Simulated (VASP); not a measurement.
# Ti in VASP: single point with PBE

Aim: the single point of Ti with PBE.

Program: VASP 6.6.1. These are calculated values, not measurements. Logs are shortened: lines on timing, memory, paths and dates and some standing lists are left out, and cuts for length are marked.

## (1) The cell of the first run

The cell holds a slab with vacuum, 23 atoms: a = 5.652 Å, b = 7.911 Å, c = 26.851 Å, α = 90.00°, β = 90.00°, γ = 90.00°.

## (2) Single point, PBE (atoms taken out, then relaxed in part)

Input file INCAR:

```
PREC = Accurate
ENCUT = 520
EDIFF = 1E-7
ISMEAR = 0
SIGMA = 0.1
LREAL = Auto
LASPH = T
NELM = 100
ALGO = Normal
ISIF = 2
LWAVE = F
LCHARG = T
LDIPOL = T
IDIPOL = 3
DIPOL = 0.5 0.5 0.495
GGA = PE
LVHAR = T
LVACPOTAV = T
NBANDS = 155
KPAR = 4
```

Input file KPOINTS:

```
Automatic mesh
0
Gamma
  5 4 1
```

Input file POSCAR:

```
Ti
1.0
    5.6524885400      0.0000000000      0.0000000000
    0.0000000000      7.9109252600      0.0000000000
    0.0000000000      0.0000000000     26.8510621143
Ti
23
Direct
    0.0000000000      0.5000000000      0.3724247465
    0.5000000000      0.5000000000      0.3724247465
    0.2500000000      0.1666666700      0.3724247465
    0.7500000000      0.1666666700      0.3724247465
    0.2500000000      0.8333333300      0.3724247465
    0.7500000000      0.8333333300      0.3724247465
    0.0000000000      0.0000000000      0.4574749155
    0.5000000000      0.0000000000      0.4574749155
    0.2500000000      0.6666666700      0.4574749155
    0.7500000000      0.6666666700      0.4574749155
    0.2500000000      0.3333333300      0.4574749155
    0.7500000000      0.3333333300      0.4574749155
    0.0053345628      0.5006585730      0.5422350692
    0.4946654372      0.5006585730      0.5422350692
    0.2500000000      0.1614350857      0.5432150994
    0.7500000000      0.1852710790      0.5570023575
    0.2500000000      0.8399998619      0.5431344347
    0.7500000000      0.8154214569      0.5572536161
    0.0215981481      0.0005454276      0.6233192618
    0.4784018519      0.0005454276      0.6233192618
    0.2500000000      0.6645217385      0.6210110769
    0.7500000000      0.5012077856      0.6252880016
    0.2500000000      0.3374465626      0.6211258645
```

Potentials or basis: VASP PAW PBE potentials, release 64 (Ti_sv).

Launch:

```
$ cat potpaw_PBE.64/Ti_sv/POTCAR > POTCAR
$ mpirun -np 4 vasp_std > vasp.out
```

OUTCAR:

```text
PREC = Accurate
   ENCUT = 520
   EDIFF = 1E-7
   ISMEAR = 0
   LREAL = Auto
   LASPH = T
   NELM = 100
   ISIF = 2
   GGA = PE

 ion  position               nearest neighbor table
   1  0.000  0.500  0.372-   2 2.83   2 2.83
   2  0.500  0.500  0.372-   1 2.83   1 2.83
   3  0.250  0.167  0.372-  11 2.64   5 2.64   4 2.83   4 2.83
   4  0.750  0.167  0.372-  12 2.64   6 2.64   3 2.83   3 2.83
   5  0.250  0.833  0.372-   9 2.64   3 2.64   6 2.83   6 2.83
   6  0.750  0.833  0.372-  10 2.64   4 2.64   5 2.83   5 2.83
   7  0.000  0.000  0.457-   8 2.83   8 2.83
   8  0.500  0.000  0.457-   7 2.83   7 2.83
   9  0.250  0.667  0.457-   5 2.64  11 2.64  17 2.68  10 2.83  10 2.83
  10  0.750  0.667  0.457-   6 2.64  12 2.64   9 2.83   9 2.83
  11  0.250  0.333  0.457-   3 2.64   9 2.64  15 2.67  12 2.83  12 2.83
  12  0.750  0.333  0.457-   4 2.64  10 2.64  11 2.83  11 2.83  16 2.92
  13  0.005  0.501  0.542-  22 2.66  14 2.77  23 2.84  21 2.84  14 2.89  18 2.91  16 2.91
  14  0.495  0.501  0.542-  22 2.66  13 2.77  23 2.84  21 2.84  13 2.89  18 2.91  16 2.91
  15  0.250  0.161  0.543-  23 2.51  17 2.54  11 2.67  20 2.81  19 2.81  16 2.86  16 2.86
  16  0.750  0.185  0.557-  19 2.77  20 2.77  15 2.86  15 2.86  13 2.91  14 2.91  12 2.92
  17  0.250  0.840  0.543-  21 2.51  15 2.54   9 2.68  20 2.81  19 2.81  18 2.86  18 2.86
  18  0.750  0.815  0.557-  19 2.77  20 2.77  17 2.86  17 2.86  13 2.91  14 2.91
  19  0.022  0.001  0.623-  20 2.58  18 2.77  16 2.77  15 2.81  17 2.81
  20  0.478  0.001  0.623-  19 2.58  18 2.77  16 2.77  15 2.81  17 2.81
  21  0.250  0.665  0.621-  17 2.51  23 2.59  13 2.84  14 2.84
  22  0.750  0.501  0.625-  13 2.66  14 2.66
  23  0.250  0.337  0.621-  15 2.51  21 2.59  13 2.84  14 2.84

  LATTYP: Found a simple orthorhombic cell.
 ALAT       =     5.6524885400
 B/A-ratio  =     1.3995473328
 C/A-ratio  =     4.7503081031

  Lattice vectors:

 A1 = (   5.6524885400,   0.0000000000,   0.0000000000)
 A2 = (   0.0000000000,   7.9109252600,   0.0000000000)
 A3 = (   0.0000000000,   0.0000000000,  26.8510621143)

Analysis of symmetry for initial positions (statically):
=====================================================================
 Subroutine PRICEL returns:
 Original cell was already a primitive cell.

 Routine SETGRP: Setting up the symmetry group for a
 simple orthorhombic supercell.

 Subroutine GETGRP returns: Found  2 space group operations
 (whereof  1 operations were pure point group operations)
 out of a pool of  8 trial point group operations.

The static configuration has the point symmetry C_1 .
 The point group associated with its full space group is C_1h.

Analysis of symmetry for dynamics (positions and initial velocities):
[... 151 lines left out ...]
   EMIN   =  10.00;   EMAX   =-10.00  energy-range for DOS
   EFERMI =   0.00;   METHOD = LEGACY
   ISMEAR =     0;   SIGMA  =   0.10  broadening in eV -4-tet -1-fermi 0-gaus
   EFERMI_NEDOS =   21; number of points for ismear=-14 and -15
   IALGO  =     38    algorithm
   IMIX   =      4    mixing-type and parameters
     AMIX     =   0.40;   BMIX     =  1.00
     AMIX_MAG =   1.60;   BMIX_MAG =  1.00
  volume/ion in A,a.u.               =      52.20       352.29
  Fermi-wavevector in a.u.,A,eV,Ry     =   1.002848  1.895108 13.683431  1.005704
  Thomas-Fermi vector in A             =   2.135362
   LORBIT       =      0    0 simple, 1 ext, 2 COOP (PROOUT), +10 PAW based schemes
   GGA     = PE    functional components
   LHFCALC =     F    Hartree Fock is set to
   AEXX    =    0.0000 exact exchange contribution
   IVDW    =     0    specifies the selected vdW correction
   LEPSILON=     F    determine dielectric tensor
   LRPA    =     F    only Hartree local field effects (RPA)
 non-spin polarized calculation
 Gauss-broadening in eV      SIGMA  =   0.10
  energy-cutoff  :      520.00
  volume of cell :     1200.68
 maximum number of plane-waves:     32383
 NGX is ok and might be reduce to    42

 dipolmoment           0.000000      0.000000      0.036880 electrons x Angstroem

 number of electron     275.9999981 magnetization

 dipolmoment           0.000000      0.000000     -0.125644 electrons x Angstroem

 Free energy of the ion-electron system (eV)
  ---------------------------------------------------
  ext. energy  EPLUGINS =         0.00000000
  ---------------------------------------------------
  free energy    TOTEN  =      -168.65378295 eV

  energy without entropy =     -168.47296798  energy(sigma->0) =     -168.56337546

 E-fermi :   0.1192     XC(G=0):  -4.6144

 val. band max:        0.1099456692   @ k =   0.2000   0.0000   0.0000
 cond. band min:       0.1295443779   @ k =   0.4000   0.2500   0.0000
 fundamental gap:      0.0195987087
 Fermi energy:         0.1192397773

 k-point     1 :       0.0000    0.0000    0.0000
  band No.  band energies     occupation
      1     -56.9805      2.00000
      2     -56.8702      2.00000
      3     -56.8120      2.00000
      4     -56.7415      2.00000
      5     -56.7341      2.00000
      6     -56.6783      2.00000
[... 1366 lines left out ...]
    149       0.6754      0.00000
    150       0.7185      0.00000
 [bands above 150 left out]

------------------------ aborting loop because EDIFF is reached ----------------------------------------

  FORCE on cell =-STRESS in cart. coord.  units (eV):
  Direction    XX          YY          ZZ          XY          YZ          ZX
  --------------------------------------------------------------------------------------
  -------------------------------------------------------------------------------------
  Total      -11.8513893     -9.1202440     -6.6136437      0.0000000     -0.0832249      0.0000000
  in kB      -15.8143522    -12.1699445     -8.8251671      0.0000000     -0.1110543      0.0000000
  external PRESSURE =     -12.2698213 kB  Pullay stress =       0.0000000 kB

 VOLUME and BASIS-vectors are now :
 -----------------------------------------------------------------------------
  energy-cutoff  :      520.00
  volume of cell :     1200.68
      direct lattice vectors                 reciprocal lattice vectors
     5.652488540  0.000000000  0.000000000     0.176913229  0.000000000  0.000000000
     0.000000000  7.910925260  0.000000000     0.000000000  0.126407464  0.000000000
     0.000000000  0.000000000 26.851062114     0.000000000  0.000000000  0.037242475

 POSITION                                       TOTAL-FORCE (eV/Angst)
 -----------------------------------------------------------------------------------
      0.00000      3.95546     10.00000         0.001319     -0.002146      0.588824
      2.82624      3.95546     10.00000        -0.001319     -0.002146      0.588824
      1.41312      1.31849     10.00000         0.000000      0.010418      0.392585
      4.23937      1.31849     10.00000         0.000000      0.039700      0.373316
      1.41312      6.59244     10.00000         0.000000     -0.011468      0.392238
      4.23937      6.59244     10.00000         0.000000     -0.040699      0.375654
[... 15 lines left out ...]
      4.23937      3.96502     16.78965         0.000000      0.003233     -0.019983
      1.41312      2.66951     16.67789         0.000000     -0.008994     -0.025349
 -----------------------------------------------------------------------------------
    total drift:                                0.000000      0.015756     -0.004329

  FREE ENERGIE OF THE ION-ELECTRON SYSTEM (eV)
  ---------------------------------------------------
  free  energy   TOTEN  =      -168.6537829468 eV

  energy  without entropy=     -168.4729679782  energy(sigma->0) =     -168.56337546

 vacuum level on the upper side and lower side of the slab         3.971         4.479
```

stdout:

```text
POSCAR found type information on POSCAR Ti
 POSCAR found :  1 types and      23 ions
 scaLAPACK will be used
 LDA part: xc-table for (Slater+PW92), standard interpolation
 POSCAR, INCAR and KPOINTS ok, starting setup
 FFT: planning ... GRIDC
 FFT: planning ... GRID_SOFT
 FFT: planning ... GRID
 WAVECAR not read
 entering main loop
 -----------------------------------------------------------------------------
|                                                                             |
|           W    W    AA    RRRRR   N    N  II  N    N   GGGG   !!!           |
|           W    W   A  A   R    R  NN   N  II  NN   N  G    G  !!!           |
|           W    W  A    A  R    R  N N  N  II  N N  N  G       !!!           |
|           W WW W  AAAAAA  RRRRR   N  N N  II  N  N N  G  GGG   !            |
|           WW  WW  A    A  R   R   N   NN  II  N   NN  G    G                |
|           W    W  A    A  R    R  N    N  II  N    N   GGGG   !!!           |
|                                                                             |
|     Did not find any points to average over, which means that no vacuum     |
|     field-free region was found. Please increase the size of  your cell     |
|     in the dimension of the dipole correction to obtain accurate            |
|     workfunction values.                                                    |
|                                                                             |
 -----------------------------------------------------------------------------
```

Run time: 85 min. Hardware: 4 MPI ranks of Intel Xeon Platinum 8259CL at 2.50GHz (Skylake/Cascade Lake), shared host; peak memory 1.7 GiB.

Results:

```
Free energy            : -168.6538 eV
Largest force          : 0.768 eV/Å
Band gap on the k mesh : zero (bands 138 and 139 overlap by 0.28 eV)
```

Forces on the atoms (eV/Å):
```
Ti   0.001 -0.002  0.589
Ti  -0.001 -0.002  0.589
Ti   0.000  0.010  0.393
Ti   0.000  0.040  0.373
Ti   0.000 -0.011  0.392
Ti   0.000 -0.041  0.376
Ti  -0.163  0.004 -0.448
Ti   0.163  0.004 -0.448
Ti   0.000 -0.278 -0.713
Ti   0.000  0.302 -0.165
Ti   0.000  0.283 -0.713
Ti   0.000 -0.292 -0.165
Ti  -0.003 -0.015  0.008
Ti   0.003 -0.015  0.008
Ti   0.000  0.014 -0.003
Ti   0.000 -0.002  0.025
Ti   0.000 -0.011 -0.002
Ti   0.000 -0.002 -0.011
Ti  -0.012  0.010 -0.014
Ti   0.012  0.010 -0.014
Ti   0.000  0.000 -0.011
Ti   0.000  0.003 -0.020
Ti   0.000 -0.009 -0.025
```

Levels at points of the mesh, in eV from the Fermi level:
```
           k point  band 135  band 136  band 137  band 138  band 139  band 140  band 141  band 142  band 143  band 144
(0.00, 0.00, 0.00)     -0.14     -0.09     -0.07     -0.05     -0.04      0.03      0.07      0.10      0.17      0.20
(0.00, 0.50, 0.00)     -0.13      0.03      0.14      0.19      0.20      0.23      0.24      0.27      0.29      0.32
```

Caveat: the cell differs from its parent crystal (atoms taken out, then relaxed in part).
